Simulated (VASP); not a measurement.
# Li2B3 (Immm) in VASP: single point with PBE

Aim: the single point of Li2B3 with PBE.

Everything below comes from runs of VASP 6.6.1. Logs are shortened: lines on timing, memory, paths and dates and some standing lists are left out, and cuts for length are marked.

### Step 1. The cell of the first run

Symmetry: Immm, No. 71, orthorhombic system. The conventional cell has a = 3.221 Å, b = 5.192 Å, c = 5.748 Å, α = 90.00°, β = 90.00°, γ = 90.00°. Within 2.1 Å of Li (site symmetry mmm) lie 2 Li at 1.61 Å. Li (site symmetry mmm) has 2 Li at 1.61 Å and 2 B at 2.08 Å within 2.1 Å. B (site symmetry mm2) has 3 B at 1.59 to 1.80 Å and 1 Li at 2.08 Å within 2.1 Å. B (site symmetry mmm) has 4 B at 1.80 Å within 2.4 Å.

The cell was generated, and may not be a known phase.

### Step 2. Single point, PBE

Contents of INCAR:

```
SYSTEM = Li2B3
ALGO = Normal
EDIFF = 1E-6
ENCUT = 750
GGA = PE
GGA_COMPAT = .False.
ISIF = 2
ISMEAR = 0
LASPH = .True.
LCHARG = .True.
LELF = .True.
LREAL = .False.
LVHAR = .True.
LWAVE = .False.
NBANDS = 16
NELM = 120
PREC = Accurate
SIGMA = 0.2
```

Contents of KPOINTS:

```
k-points
0
Gamma
  5 5 5
  0 0 0
```

Contents of POSCAR:

```
Li2B3
1.0
   -2.5958549895      1.6105705574      2.8741040060
    2.5958549895     -1.6105705574      2.8741040060
    2.5958549895      1.6105705574     -2.8741040060
Li B
2 3
Direct
    0.0000000000      0.0000000000      0.0000000000
    0.5000000000      0.0000000000      0.5000000000
    0.8619528106      0.3619528106      0.5000000000
    0.1380471894      0.6380471894      0.5000000000
    0.5000000000      0.5000000000      0.0000000000
```

Potentials or basis: VASP PAW PBE potentials, release 64 (Li_sv, B).

Started as:

```
cat potpaw_PBE.64/Li_sv/POTCAR potpaw_PBE.64/B/POTCAR > POTCAR
mpirun -np 1 vasp_std > vasp.out
```

OUTCAR:

```text
SYSTEM = Li2B3
   EDIFF = 1E-6
   ENCUT = 750
   GGA = PE
   ISIF = 2
   ISMEAR = 0
   LASPH = .True.
   LREAL = .False.
   NELM = 120
   PREC = Accurate

 ion  position               nearest neighbor table
   1  0.000  0.000  0.000-   2 1.61   2 1.61
   2  0.500  0.000  0.500-   1 1.61   1 1.61   4 2.08   3 2.08
   3  0.862  0.362  0.500-   4 1.59   5 1.80   5 1.80   2 2.08
   4  0.138  0.638  0.500-   3 1.59   5 1.80   5 1.80   2 2.08
   5  0.500  0.500  0.000-   4 1.80   3 1.80   4 1.80   3 1.80

  LATTYP: Found a body centered orthorhombic cell.
 ALAT       =     3.2211411148
 B/A-ratio  =     1.6117611101
 C/A-ratio  =     1.7845253614

  Lattice vectors:

 A1 = (   2.5958549895,   1.6105705574,   2.8741040060)
 A2 = (  -2.5958549895,  -1.6105705574,   2.8741040060)
 A3 = (   2.5958549895,  -1.6105705574,  -2.8741040060)

Analysis of symmetry for initial positions (statically):
=====================================================================
 Subroutine PRICEL returns:
 Original cell was already a primitive cell.

 Routine SETGRP: Setting up the symmetry group for a
 body centered orthorhombic supercell.

 Subroutine GETGRP returns: Found  8 space group operations
 (whereof  8 operations were pure point group operations)
 out of a pool of  8 trial point group operations.

The static configuration has the point symmetry D_2h.

Analysis of symmetry for dynamics (positions and initial velocities):
=====================================================================
 Subroutine PRICEL returns:
 Original cell was already a primitive cell.

 Routine SETGRP: Setting up the symmetry group for a
 body centered orthorhombic supercell.

 Subroutine GETGRP returns: Found  8 space group operations
 (whereof  8 operations were pure point group operations)
 out of a pool of  8 trial point group operations.

The dynamic configuration has the point symmetry D_2h.

 Subroutine INISYM returns: Found  8 space group operations
 (whereof  8 operations are pure point group operations),
 and found     1 'primitive' translations

----------------------------------------------------------------------------------------

                                     Primitive cell

  volume of cell :      48.0643

  direct lattice vectors                    reciprocal lattice vectors
    -2.595854989  1.610570557  2.874104006     0.000000000  0.310448988  0.173967260
     2.595854989 -1.610570557  2.874104006     0.192614765  0.000000000  0.173967260
     2.595854989  1.610570557 -2.874104006     0.192614765  0.310448988  0.000000000

  length of vectors
     4.194386068  4.194386068  4.194386068     0.355869614  0.259547791  0.365347810

  position of ions in fractional coordinates (direct lattice)
     0.000000000  0.000000000  0.000000000
     0.500000000  0.000000000  0.500000000
     0.861952811  0.361952811  0.500000000
     0.138047189  0.638047189  0.500000000
     0.500000000  0.500000000  0.000000000

  ion indices of the primitive-cell ions
   primitive index   ion index
                 1           1
                 2           2
                 3           3
                 4           4
                 5           5

----------------------------------------------------------------------------------------

 KPOINTS: k-points

Automatic generation of k-mesh.
 Grid dimensions read from file:
 generate k-points for:    5    5    5

 Generating k-lattice:

  Cartesian coordinates                     Fractional coordinates (reciprocal lattice)
     0.000000000  0.062089798  0.034793452     0.200000000  0.000000000 -0.000000000
     0.038522953  0.000000000  0.034793452     0.000000000  0.200000000  0.000000000
     0.038522953  0.062089798  0.000000000    -0.000000000  0.000000000  0.200000000

  Length of vectors
     0.071173923  0.051909558  0.073069562

  Shift w.r.t. Gamma in fractional coordinates (k-lattice)
     0.000000000  0.000000000  0.000000000

 Subroutine IBZKPT returns following result:
 ===========================================

 Found     27 irreducible k-points:

 Following reciprocal coordinates:
            Coordinates               Weight
  0.000000  0.000000  0.000000      1.000000
  0.200000  0.000000 -0.000000      4.000000
  0.400000 -0.000000  0.000000      4.000000
 -0.000000  0.200000  0.000000      4.000000
  0.200000  0.200000  0.000000      8.000000
  0.400000  0.200000  0.000000      8.000000
[... 16 lines left out ...]
 -0.400000 -0.200000  0.200000      4.000000
 -0.200000 -0.200000  0.200000      2.000000
 [... further k-points ...]
   k-points           NKPTS =     27   k-points in BZ     NKDIM =     27   number of bands    NBANDS=     16
   number of dos      NEDOS =    301   number of ions     NIONS =      5
   total plane-waves  NPLWV =  64000
   dimension x,y,z NGX =    40 NGY =   40 NGZ =   40
   dimension x,y,z NGXF=    80 NGYF=   80 NGZF=   80
   ions per type =               2   3
   NGX,Y,Z   is equivalent  to a cutoff of  15.85, 15.85, 15.85 a.u.
   NGXF,Y,Z  is equivalent  to a cutoff of  31.71, 31.71, 31.71 a.u.
 SYSTEM =  Li2B3
   PREC   = accura    normal or accurate (medium, high low for compatibility)
   ISTART =      0    job   : 0-new  1-cont  2-samecut
   ICHARG =      2    charge: 1-file 2-atom 10-const
   ISPIN  =      1    spin polarized calculation?
   LNONCOLLINEAR =      F non collinear calculations
   LSORBIT =      F    spin-orbit coupling
   LASPH  =      T    aspherical Exc in radial PAW
   ENCUT  =  750.0 eV  55.12 Ry    7.42 a.u.   9.37  9.37  9.37*2*pi/ulx,y,z
   NELM   =    120;   NELMIN=  2; NELMDL= -5     # of ELM steps
   EDIFF  = 0.1E-05   stopping-criterion for ELM
   LREAL  =      F    real-space projection
   EDIFFG = 0.1E-04   stopping-criterion for IOM
   NSW    =      0    number of steps for IOM
   IBRION =     -1    ionic relax: 0-MD 1-quasi-New 2-CG
   NFREE  =      0    steps in history (QN), initial steepest desc. (CG)
   ISIF   =      2    stress and relaxation
   ISYM   =      2    0-nonsym 1-usesym 2-fastsym
   POTIM  = 0.5000    time-step for ionic-motion
   TEBEG  =    0.0;   TEEND  =   0.0 temperature during run
   PSTRESS=    0.0 pullay stress
   NELECT =      15.0000    total number of electrons
   NUPDOWN=      -1.0000    fix difference up-down
   EMIN   =  10.00;   EMAX   =-10.00  energy-range for DOS
   EFERMI =   0.00;   METHOD = LEGACY
   ISMEAR =     0;   SIGMA  =   0.20  broadening in eV -4-tet -1-fermi 0-gaus
   EFERMI_NEDOS =   21; number of points for ismear=-14 and -15
   IALGO  =     38    algorithm
   IMIX   =      4    mixing-type and parameters
     AMIX     =   0.40;   BMIX     =  1.00
     AMIX_MAG =   1.60;   BMIX_MAG =  1.00
  volume/ion in A,a.u.               =       9.61        64.87
  Fermi-wavevector in a.u.,A,eV,Ry     =   1.110447  2.098440 16.777232  1.233092
  Thomas-Fermi vector in A             =   2.246998
   LORBIT       =      0    0 simple, 1 ext, 2 COOP (PROOUT), +10 PAW based schemes
   GGA     = PE    functional components
   LHFCALC =     F    Hartree Fock is set to
   AEXX    =    0.0000 exact exchange contribution
   IVDW    =     0    specifies the selected vdW correction
   LEPSILON=     F    determine dielectric tensor
   LRPA    =     F    only Hartree local field effects (RPA)
 non-spin polarized calculation
 Gauss-broadening in eV      SIGMA  =   0.20
  energy-cutoff  :      750.00
  volume of cell :       48.06
 maximum number of plane-waves:      2257
 NGX is ok and might be reduce to    40

 number of electron      14.9999995 magnetization

 Free energy of the ion-electron system (eV)
  ---------------------------------------------------
  ext. energy  EPLUGINS =         0.00000000
  ---------------------------------------------------
  free energy    TOTEN  =       -19.44995388 eV

  energy without entropy =      -19.43946467  energy(sigma->0) =      -19.44470928

 E-fermi :   4.1605     XC(G=0):  -9.9118

 val. band max:        4.0892810428   @ k =  -0.4000   0.2000   0.0000
 cond. band min:       4.3201486887   @ k =   0.2000   0.0000  -0.0000
 fundamental gap:      0.2308676458
 Fermi energy:         4.1605056986

 k-point     1 :       0.0000    0.0000    0.0000
  band No.  band energies     occupation
      1     -45.0408      2.00000
      2     -43.3011      2.00000
      3      -8.6059      2.00000
      4      -0.2599      2.00000
      5      -0.1337      2.00000
      6       0.6518      2.00000
[... 8 lines left out ...]
     15      11.4424      0.00000
     16      11.7784      0.00000

 k-point     2 :       0.2000    0.0000   -0.0000
  band No.  band energies     occupation
      1     -44.9463      2.00000
      2     -43.4092      2.00000
      3      -8.1640      2.00000
      4      -1.8327      2.00000
      5      -0.1007      2.00000
      6       0.7525      2.00000
[... 8 lines left out ...]
     15      12.6517      0.00000
     16      13.8953      0.00000

 k-point     3 :       0.4000   -0.0000    0.0000
  band No.  band energies     occupation
      1     -44.7568      2.00000
      2     -43.6206      2.00000
      3      -7.0032      2.00000
      4      -4.1005      2.00000
      5       0.3453      2.00000
      6       1.5406      2.00000
[... 8 lines left out ...]
     15      13.8302      0.00000
     16      15.1761      0.00000

 k-point     4 :      -0.0000    0.2000    0.0000
  band No.  band energies     occupation
      1     -45.0406      2.00000
      2     -43.3011      2.00000
      3      -8.4889      2.00000
      4      -1.2204      2.00000
      5      -0.1989      2.00000
      6       0.4162      2.00000
[... 8 lines left out ...]
     15      11.6400      0.00000
     16      13.4602      0.00000

 k-point     5 :       0.2000    0.2000    0.0000
  band No.  band energies     occupation
      1     -44.9460      2.00000
      2     -43.4093      2.00000
      3      -7.9688      2.00000
      4      -1.9999      2.00000
      5      -1.3076      2.00000
      6       0.7439      2.00000
[... 8 lines left out ...]
     15      13.0704      0.00000
     16      14.1957      0.00000

 k-point     6 :       0.4000    0.2000    0.0000
  band No.  band energies     occupation
      1     -44.7567      2.00000
      2     -43.6207      2.00000
      3      -6.8486      2.00000
      4      -4.2042      2.00000
      5      -0.5645      2.00000
      6       1.2554      2.00000
[... 8 lines left out ...]
     15      13.2726      0.00000
     16      15.2022      0.00000
[... 267 lines left out ...]
 k-point    21 :       0.2000   -0.2000    0.2000
  band No.  band energies     occupation
      1     -44.7569      2.00000
      2     -43.6206      2.00000
      3      -7.1778      2.00000
      4      -3.8907      2.00000
      5       1.1213      2.00000
      6       1.4067      2.00000
[... 8 lines left out ...]
     15      14.1372      0.00000
     16      15.4139      0.00000

 k-point    22 :       0.4000   -0.2000    0.2000
  band No.  band energies     occupation
      1     -44.7566      2.00000
      2     -43.6207      2.00000
      3      -6.6901      2.00000
      4      -4.2817      2.00000
      5      -0.9403      2.00000
      6       0.4621      2.00000
[... 8 lines left out ...]
     15      13.8256      0.00000
     16      14.8523      0.00000

 k-point    23 :      -0.4000   -0.2000    0.2000
  band No.  band energies     occupation
      1     -44.9458      2.00000
      2     -43.4093      2.00000
      3      -7.7465      2.00000
      4      -2.1933      2.00000
      5      -1.4924      2.00000
      6      -0.7253      2.00000
[... 8 lines left out ...]
     15      12.4324      0.00000
     16      14.1331      0.00000

 k-point    24 :      -0.2000   -0.2000    0.2000
  band No.  band energies     occupation
      1     -45.0405      2.00000
      2     -43.3011      2.00000
      3      -8.3653      2.00000
      4      -1.2894      2.00000
      5      -0.5821      2.00000
      6      -0.2767      2.00000
[... 8 lines left out ...]
     15      11.4606      0.00000
     16      14.0905      0.00000

 [... further k-points ...]
[... 5 lines left out ...]
  --------------------------------------------------------------------------------------
  -------------------------------------------------------------------------------------
  Total       -0.0371341     -0.1013822     -0.1563021      0.0000000      0.0000000      0.0000000
  in kB       -1.2378283     -3.3794779     -5.2101816      0.0000000      0.0000000      0.0000000
  external PRESSURE =      -3.2758293 kB  Pullay stress =       0.0000000 kB

 VOLUME and BASIS-vectors are now :
 -----------------------------------------------------------------------------
  energy-cutoff  :      750.00
  volume of cell :       48.06
      direct lattice vectors                 reciprocal lattice vectors
    -2.595854989  1.610570557  2.874104006     0.000000000  0.310448988  0.173967260
     2.595854989 -1.610570557  2.874104006     0.192614765  0.000000000  0.173967260
     2.595854989  1.610570557 -2.874104006     0.192614765  0.310448988  0.000000000

 POSITION                                       TOTAL-FORCE (eV/Angst)
 -----------------------------------------------------------------------------------
      0.00000      0.00000      0.00000        -0.000000      0.000000      0.000000
      0.00000      1.61057      0.00000        -0.000000      0.000000      0.000000
      0.00000      1.61057      2.08058        -0.000000      0.000000      0.003655
      2.59585      0.00000      0.79352         0.000000     -0.000000     -0.003655
      0.00000      0.00000      2.87410        -0.000000      0.000000      0.000000
 -----------------------------------------------------------------------------------
    total drift:                               -0.000000     -0.000000      0.000000

  FREE ENERGIE OF THE ION-ELECTRON SYSTEM (eV)
  ---------------------------------------------------
  free  energy   TOTEN  =       -19.4499538818 eV

  energy  without entropy=      -19.4394646686  energy(sigma->0) =      -19.44470928
```

Wall time 42 s (1 thread of AMD EPYC 7R13, shared host); peak memory 0.23 GiB.

What came out:

```
Free energy            : -19.4500 eV
Pressure               : -0.3 GPa
Largest force          : 0.004 eV/Å
Band gap on the k mesh : zero (an odd number of electrons rules out a gap without spin polarisation)
```

Forces on the atoms (eV/Å):
```
Li   0.000  0.000  0.000
Li   0.000  0.000  0.000
B    0.000  0.000  0.004
B    0.000  0.000 -0.004
B    0.000  0.000  0.000
```

Levels at points of the mesh, in eV from the Fermi level:
```
           k point  band 5  band 6  band 7  band 8  band 9  band 10
(0.00, 0.00, 0.00)   -4.29   -3.51   -3.02    0.33    2.85     3.73
```

Caveat: the k points lie up to 0.45 Å⁻¹ apart, too coarse for converged energies and pressures of a metal; atoms lie so close that the PAW spheres overlap strongly, which falsifies energies and pressures; an odd number of electrons without spin polarisation forces a metal; a magnetic or distorted state may lie lower.

The gap in the log of VASP goes by the Fermi energy; the results here count the filled bands.